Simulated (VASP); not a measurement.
# Zn2SiN2 (P6/mmm) in VASP: further runs

The runs below take Zn2SiN2 through single point, with PBE.

Program: VASP 6.6.1. These are calculated values, not measurements. Logs are shortened: lines on timing, memory, paths and dates and some standing lists are left out, and cuts for length are marked.

## Step 1: The cell of the first run

Symmetry: P6/mmm, No. 191, hexagonal system. The conventional cell has a = 4.105 Å, b = 4.105 Å, c = 4.804 Å, α = 90.00°, β = 90.00°, γ = 120.00°. Zn (site symmetry -6m2) has 3 Si at 2.37 Å and 3 Zn at 2.37 Å and 2 N at 2.40 Å within 3.1 Å. Within 3.1 Å of Si (site symmetry 6/mmm) lie 6 Zn at 2.37 Å. N (site symmetry -6m2) has 3 N at 2.37 Å and 2 Zn at 2.40 Å within 3.1 Å.

The cell was generated, and may not be a known phase.

## Step 2: Single point, PBE, collinear spin, ferromagnetic start

INCAR

```
SYSTEM = Zn2SiN2
PREC = Accurate
ENCUT = 600
EDIFF = 1E-6
ISMEAR = 0
SIGMA = 0.1
LREAL = .FALSE.
LASPH = .TRUE.
NELM = 200
ALGO = Normal
ISIF = 2
LWAVE = .FALSE.
LCHARG = .FALSE.
ISPIN = 2
MAGMOM = 0 0 0 1 1
LORBIT = 11
GGA = PE
NBANDS = 31
GGA_COMPAT = .FALSE.
```

KPOINTS

```
Automatic mesh
0
G
  6 6 4
  0 0 0
```

POSCAR

```
Zn2SiN2
1.0
    4.1052108200      0.0000000000      0.0000000000
   -2.0526054100      3.5552168600      0.0000000000
    0.0000000000      0.0000000000      4.8041709500
Zn Si N
2 1 2
Direct
    0.3333333300      0.6666666700      0.5000000000
    0.6666666700      0.3333333300      0.5000000000
    0.0000000000      0.0000000000      0.5000000000
    0.3333333300      0.6666666700      0.0000000000
    0.6666666700      0.3333333300      0.0000000000
```

Potentials or basis: VASP PAW PBE potentials, release 64 (Zn, Si, N).

Started as:

```
$ cat potpaw_PBE.64/Zn/POTCAR potpaw_PBE.64/Si/POTCAR potpaw_PBE.64/N/POTCAR > POTCAR
$ mpirun -np 1 vasp_std > vasp.out
```

OUTCAR:

```text
SYSTEM = Zn2SiN2
   PREC = Accurate
   ENCUT = 600
   EDIFF = 1E-6
   ISMEAR = 0
   LREAL = .FALSE.
   LASPH = .TRUE.
   NELM = 200
   ISIF = 2
   ISPIN = 2
   LORBIT = 11
   GGA = PE

 ion  position               nearest neighbor table
   1  0.333  0.667  0.500-   3 2.37   2 2.37   2 2.37   3 2.37   3 2.37   2 2.37   4 2.40   4 2.40

   2  0.667  0.333  0.500-   3 2.37   1 2.37   1 2.37   3 2.37   3 2.37   1 2.37   5 2.40   5 2.40

   3  0.000  0.000  0.500-   1 2.37   2 2.37   2 2.37   1 2.37   2 2.37   1 2.37
   4  0.333  0.667  0.000-   1 2.40   1 2.40
   5  0.667  0.333  0.000-   2 2.40   2 2.40

  LATTYP: Found a hexagonal cell.
 ALAT       =     4.1052108200
 C/A-ratio  =     1.1702616895

  Lattice vectors:

 A1 = (   4.1052108200,   0.0000000000,   0.0000000000)
 A2 = (  -2.0526054100,   3.5552168600,   0.0000000000)
 A3 = (   0.0000000000,   0.0000000000,   4.8041709500)

Analysis of symmetry for initial positions (statically):
=====================================================================
 Subroutine PRICEL returns:
 Original cell was already a primitive cell.

 Routine SETGRP: Setting up the symmetry group for a
 hexagonal supercell.

 Subroutine GETGRP returns: Found 24 space group operations
 (whereof 24 operations were pure point group operations)
 out of a pool of 24 trial point group operations.

The static configuration has the point symmetry D_6h.

Analysis of symmetry for dynamics (positions and initial velocities):
=====================================================================
 Subroutine PRICEL returns:
 Original cell was already a primitive cell.

 Routine SETGRP: Setting up the symmetry group for a
 hexagonal supercell.

 Subroutine GETGRP returns: Found 24 space group operations
 (whereof 24 operations were pure point group operations)
 out of a pool of 24 trial point group operations.

The dynamic configuration has the point symmetry D_6h.

Analysis of structural, dynamic, and magnetic symmetry:
=====================================================================
 Subroutine PRICEL returns:
 Original cell was already a primitive cell.

 Routine SETGRP: Setting up the symmetry group for a
 hexagonal supercell.

 Subroutine GETGRP returns: Found 24 space group operations
 (whereof 24 operations were pure point group operations)
 out of a pool of 24 trial point group operations.

The overall configuration has the point symmetry D_6h.

 Subroutine INISYM returns: Found 24 space group operations
 (whereof 24 operations are pure point group operations),
 and found     1 'primitive' translations

----------------------------------------------------------------------------------------

                                     Primitive cell

  volume of cell :      70.1165

  direct lattice vectors                    reciprocal lattice vectors
     4.105210820  0.000000000  0.000000000     0.243592849  0.140638397  0.000000000
    -2.052605410  3.555216860  0.000000000     0.000000000  0.281276794  0.000000000
     0.000000000  0.000000000  4.804170950     0.000000000  0.000000000  0.208152460

  length of vectors
     4.105210820  4.105210822  4.804170950     0.281276794  0.281276794  0.208152460

  position of ions in fractional coordinates (direct lattice)
     0.333333330  0.666666670  0.500000000
     0.666666670  0.333333330  0.500000000
     0.000000000  0.000000000  0.500000000
     0.333333330  0.666666670  0.000000000
     0.666666670  0.333333330  0.000000000

  ion indices of the primitive-cell ions
   primitive index   ion index
                 1           1
                 2           2
                 3           3
                 4           4
                 5           5

----------------------------------------------------------------------------------------

 KPOINTS: Automatic mesh

Automatic generation of k-mesh.
 Grid dimensions read from file:
 generate k-points for:    6    6    4

 Generating k-lattice:

  Cartesian coordinates                     Fractional coordinates (reciprocal lattice)
     0.040598808  0.023439733  0.000000000     0.166666667 -0.000000000  0.000000000
     0.000000000  0.046879466  0.000000000     0.000000000  0.166666667  0.000000000
     0.000000000  0.000000000  0.052038115     0.000000000  0.000000000  0.250000000

  Length of vectors
     0.046879466  0.046879466  0.052038115

  Shift w.r.t. Gamma in fractional coordinates (k-lattice)
     0.000000000  0.000000000  0.000000000

 Subroutine IBZKPT returns following result:
 ===========================================

 Found     21 irreducible k-points:

 Following reciprocal coordinates:
            Coordinates               Weight
  0.000000  0.000000  0.000000      1.000000
  0.166667 -0.000000  0.000000      6.000000
  0.333333 -0.000000  0.000000      6.000000
  0.500000 -0.000000  0.000000      3.000000
  0.166667  0.166667  0.000000      6.000000
  0.333333  0.166667  0.000000     12.000000
[... 13 lines left out ...]
  0.333333  0.166667  0.500000     12.000000
  0.333333  0.333333  0.500000      2.000000
   k-points           NKPTS =     21   k-points in BZ     NKDIM =     21   number of bands    NBANDS=     31
   number of dos      NEDOS =    301   number of ions     NIONS =      5
   total plane-waves  NPLWV =  51840
   dimension x,y,z NGX =    36 NGY =   36 NGZ =   40
   dimension x,y,z NGXF=    72 NGYF=   72 NGZF=   80
   ions per type =               2   1   2
   NGX,Y,Z   is equivalent  to a cutoff of  14.58, 14.58, 13.84 a.u.
   NGXF,Y,Z  is equivalent  to a cutoff of  29.16, 29.16, 27.68 a.u.
 SYSTEM =  Zn2SiN2
   PREC   = accura    normal or accurate (medium, high low for compatibility)
   ISTART =      0    job   : 0-new  1-cont  2-samecut
   ICHARG =      2    charge: 1-file 2-atom 10-const
   ISPIN  =      2    spin polarized calculation?
   LNONCOLLINEAR =      F non collinear calculations
   LSORBIT =      F    spin-orbit coupling
   LASPH  =      T    aspherical Exc in radial PAW
   ENCUT  =  600.0 eV  44.10 Ry    6.64 a.u.   8.20  8.20  9.60*2*pi/ulx,y,z
   NELM   =    200;   NELMIN=  2; NELMDL= -5     # of ELM steps
   EDIFF  = 0.1E-05   stopping-criterion for ELM
   LREAL  =      F    real-space projection
   EDIFFG = 0.1E-04   stopping-criterion for IOM
   NSW    =      0    number of steps for IOM
   IBRION =     -1    ionic relax: 0-MD 1-quasi-New 2-CG
   NFREE  =      0    steps in history (QN), initial steepest desc. (CG)
   ISIF   =      2    stress and relaxation
   ISYM   =      2    0-nonsym 1-usesym 2-fastsym
   POTIM  = 0.5000    time-step for ionic-motion
   TEBEG  =    0.0;   TEEND  =   0.0 temperature during run
   PSTRESS=    0.0 pullay stress
   NELECT =      38.0000    total number of electrons
   NUPDOWN=      -1.0000    fix difference up-down
   EMIN   =  10.00;   EMAX   =-10.00  energy-range for DOS
   EFERMI =   0.00;   METHOD = LEGACY
   ISMEAR =     0;   SIGMA  =   0.10  broadening in eV -4-tet -1-fermi 0-gaus
   EFERMI_NEDOS =   21; number of points for ismear=-14 and -15
   IALGO  =     38    algorithm
   IMIX   =      4    mixing-type and parameters
     AMIX     =   0.40;   BMIX     =  1.00
     AMIX_MAG =   1.60;   BMIX_MAG =  1.00
  volume/ion in A,a.u.               =      14.02        94.63
  Fermi-wavevector in a.u.,A,eV,Ry     =   1.334738  2.522289 24.239126  1.781526
  Thomas-Fermi vector in A             =   2.463496
   LORBIT       =     11    0 simple, 1 ext, 2 COOP (PROOUT), +10 PAW based schemes
   GGA     = PE    functional components
   LHFCALC =     F    Hartree Fock is set to
   AEXX    =    0.0000 exact exchange contribution
   IVDW    =     0    specifies the selected vdW correction
   LEPSILON=     F    determine dielectric tensor
   LRPA    =     F    only Hartree local field effects (RPA)
 spin polarized calculation
 Gauss-broadening in eV      SIGMA  =   0.10
  energy-cutoff  :      600.00
  volume of cell :       70.12
 maximum number of plane-waves:      2360
 NGX is ok and might be reduce to    36

 number of electron      38.0000001 magnetization      -0.0003248

 number of electron      38.0000001 magnetization       0.0000469

 Free energy of the ion-electron system (eV)
  ---------------------------------------------------
  ext. energy  EPLUGINS =         0.00000000
  ---------------------------------------------------
  free energy    TOTEN  =       -14.95718241 eV

  energy without entropy =      -14.94563961  energy(sigma->0) =      -14.95141101

 E-fermi :   3.2666     XC(G=0): -10.6169

 val. band max:        3.2410286122   @ k =   0.0000   0.0000   0.2500
 cond. band min:       3.3336943527   @ k =   0.3333   0.1667   0.5000
 fundamental gap:      0.0926657405
 Fermi energy:         3.2665558170

 spin component 1

 k-point     1 :       0.0000    0.0000    0.0000
  band No.  band energies     occupation
      1     -11.1792      1.00000
      2      -7.6994      1.00000
      3      -7.6804      1.00000
      4      -5.0868      1.00000
      5      -5.0868      1.00000
      6      -4.7483      1.00000
[... 23 lines left out ...]
     30      13.5521      0.00000
     31      15.4026      0.00000

 k-point     2 :       0.1667   -0.0000    0.0000
  band No.  band energies     occupation
      1     -10.9970      1.00000
      2      -7.9621      1.00000
      3      -7.4250      1.00000
      4      -5.3289      1.00000
      5      -5.1410      1.00000
      6      -4.6411      1.00000
[... 23 lines left out ...]
     30      14.4128      0.00000
     31      16.2884      0.00000

 k-point     3 :       0.3333   -0.0000    0.0000
  band No.  band energies     occupation
      1     -10.5112      1.00000
      2      -8.5949      1.00000
      3      -6.7719      1.00000
      4      -5.5832      1.00000
      5      -5.2001      1.00000
      6      -4.6556      1.00000
[... 601 lines left out ...]
     30      14.6529      0.00000
     31      15.8368      0.00000

 k-point    21 :       0.3333    0.3333    0.5000
  band No.  band energies     occupation
      1      -9.4266      1.00000
      2      -9.4266      1.00000
      3      -6.4471      1.00000
      4      -5.1376      1.00000
      5      -5.1376      1.00000
      6      -4.8395      1.00000
[... 23 lines left out ...]
     30      16.8331      0.00000
     31      16.8922      0.00000
 Fermi energy:         3.2665558170

 spin component 2

 k-point     1 :       0.0000    0.0000    0.0000
  band No.  band energies     occupation
      1     -11.1791      1.00000
      2      -7.6993      1.00000
      3      -7.6804      1.00000
      4      -5.0868      1.00000
      5      -5.0868      1.00000
      6      -4.7483      1.00000
[... 23 lines left out ...]
     30      13.5521      0.00000
     31      15.4027      0.00000

 k-point     2 :       0.1667   -0.0000    0.0000
  band No.  band energies     occupation
      1     -10.9969      1.00000
      2      -7.9620      1.00000
      3      -7.4250      1.00000
      4      -5.3289      1.00000
      5      -5.1410      1.00000
      6      -4.6411      1.00000
[... 23 lines left out ...]
     30      14.4128      0.00000
     31      16.2883      0.00000

 k-point     3 :       0.3333   -0.0000    0.0000
  band No.  band energies     occupation
      1     -10.5111      1.00000
      2      -8.5948      1.00000
      3      -6.7719      1.00000
      4      -5.5832      1.00000
      5      -5.2001      1.00000
      6      -4.6556      1.00000
[... 601 lines left out ...]
     30      14.6529      0.00000
     31      15.8366      0.00000

 k-point    21 :       0.3333    0.3333    0.5000
  band No.  band energies     occupation
      1      -9.4265      1.00000
      2      -9.4265      1.00000
      3      -6.4472      1.00000
      4      -5.1376      1.00000
      5      -5.1376      1.00000
      6      -4.8395      1.00000
[... 23 lines left out ...]
     30      16.8359      0.00000
     31      16.8500      0.00000

------------------------ aborting loop because EDIFF is reached ----------------------------------------

  FORCE on cell =-STRESS in cart. coord.  units (eV):
  Direction    XX          YY          ZZ          XY          YZ          ZX
  --------------------------------------------------------------------------------------
  -------------------------------------------------------------------------------------
  Total        4.8822897      4.8822897     -7.1722538      0.0000000      0.0000000      0.0000000
  in kB      111.5614413    111.5614414   -163.8876451      0.0000000      0.0000000      0.0000000
  external PRESSURE =      19.7450792 kB  Pullay stress =       0.0000000 kB

 VOLUME and BASIS-vectors are now :
 -----------------------------------------------------------------------------
  energy-cutoff  :      600.00
  volume of cell :       70.12
      direct lattice vectors                 reciprocal lattice vectors
     4.105210820  0.000000000  0.000000000     0.243592849  0.140638397  0.000000000
    -2.052605410  3.555216860  0.000000000     0.000000000  0.281276794  0.000000000
     0.000000000  0.000000000  4.804170950     0.000000000  0.000000000  0.208152460

 POSITION                                       TOTAL-FORCE (eV/Angst)
 -----------------------------------------------------------------------------------
     -0.00000      2.37014      2.40209         0.000000     -0.000000     -0.000000
      2.05261      1.18507      2.40209        -0.000000      0.000000      0.000000
      0.00000      0.00000      2.40209        -0.000000      0.000000      0.000000
     -0.00000      2.37014      0.00000        -0.000000      0.000000      0.000000
      2.05261      1.18507      0.00000        -0.000000     -0.000000     -0.000000
 -----------------------------------------------------------------------------------
    total drift:                                0.000000     -0.000000      0.000000

  FREE ENERGIE OF THE ION-ELECTRON SYSTEM (eV)
  ---------------------------------------------------
  free  energy   TOTEN  =       -14.9571824115 eV

  energy  without entropy=      -14.9456396125  energy(sigma->0) =      -14.95141101

 total charge

# of ion       s       p       d       tot
------------------------------------------
    1        0.607   0.643   9.763  11.013
    2        0.607   0.643   9.763  11.013
    3        0.805   0.860   0.000   1.666
    4        1.363   1.936   0.000   3.299
    5        1.363   1.936   0.000   3.299
--------------------------------------------------
tot          4.745   6.018  19.526  30.289

 magnetization (x)

# of ion       s       p       d       tot
------------------------------------------
    1       -0.000   0.000   0.000   0.000
    2       -0.000   0.000   0.000   0.000
    3       -0.000  -0.000   0.000  -0.000
    4        0.000   0.000   0.000   0.000
    5        0.000   0.000   0.000   0.000
--------------------------------------------------
tot         -0.000   0.000   0.000   0.000
```

It took 3.9 min on 1 thread of Intel Xeon 8259CL, shared host; peak memory 0.3 GiB.

What came out:

| Item | Value |
| --- | --- |
| Free energy | -14.9572 eV |
| Pressure | 2.0 GPa |
| Band gap on the k mesh | zero (filled and empty bands overlap) |
| Net moment | 0.00 μB per cell |
| Valence electrons inside the program's atomic spheres | Zn 11.01; Si 1.67; N 3.30 |

Caveat: the stress differs along the axes, from -16 to 11 GPa.

## Step 3: Single point, PBE

This run uses another cell than the first one, of 15.93 Å³/atom.

INCAR

```
SYSTEM = Zn2SiN2
PREC     = Accurate       ! precision mode
ENCUT    = 600            ! plane-wave cutoff, eV
EDIFF    = 1E-6           ! SCF threshold, eV
ISMEAR   = 0              ! smearing method
SIGMA    = 0.1            ! smearing width, eV
LREAL    = .False.        ! projectors in reciprocal space
LASPH    = .True.         ! aspherical terms in the spheres
NELM     = 120            ! most SCF steps
ALGO     = Normal         ! electronic algorithm
ISIF     = 2              ! what is computed and relaxed
LWAVE    = .False.        ! write WAVECAR
LCHARG   = .False.        ! write CHGCAR
GGA      = PE             ! functional
NBANDS   = 27             ! bands
GGA_COMPAT= .False.
```

KPOINTS

```
regular mesh
0
Gamma
  12 12 10
  0 0 0
```

POSCAR

```
Zn2SiN2
1.0
    5.0922193530      0.0000000000      0.0000000000
   -2.5461096765      4.4099913213      0.0000000000
    0.0000000000      0.0000000000      3.5459650695
Zn Si N
2 1 2
Direct
    0.3333333333      0.6666666667      0.5000000000
    0.6666666667      0.3333333333      0.5000000000
    0.0000000000      0.0000000000      0.5000000000
    0.3333333333      0.6666666667      0.0000000000
    0.6666666667      0.3333333333      0.0000000000
```

Potentials or basis: VASP PAW PBE potentials, release 64 (Zn, Si, N).

Started as:

```
$ cat potpaw_PBE.64/Zn/POTCAR potpaw_PBE.64/Si/POTCAR potpaw_PBE.64/N/POTCAR > POTCAR
$ mpirun -np 1 vasp_std > vasp.out
```

It took 8.3 min on 1 thread of Intel Xeon 8259CL, shared host; peak memory 0.41 GiB.

It converged, with:

```yaml
Free_energy: -17.0468 eV
Pressure: 0.6 GPa
Band_gap_on_the_k_mesh: zero (bands 19 and 20 overlap by 0.96 eV)
```

Stress tensor (GPa, compression positive):
```
-0.14  0.00  0.00
 0.00 -0.14  0.00
 0.00  0.00  2.04
```

Levels at points of the mesh, in eV from the Fermi level:
```
           k point  band 15  band 16  band 17  band 18  band 19  band 20  band 21  band 22  band 23  band 24
(0.00, 0.00, 0.00)    -3.19    -3.19    -3.00    -2.17    -2.17     1.37     1.37     1.72     3.12     4.92
(0.50, 0.00, 0.00)    -3.53    -3.27    -2.08    -1.72    -0.62    -0.08     0.91     2.61     2.93     5.79
(0.00, 0.00, 0.50)    -2.73    -1.15    -1.15    -1.12     0.01     0.01     0.01     0.01     2.06     2.06
(0.50, 0.00, 0.50)    -3.53    -2.26    -1.47    -1.31    -0.08     0.48     0.58     1.73     4.88     6.57
```

The gap in the log of VASP goes by the Fermi energy; the results here count the filled bands.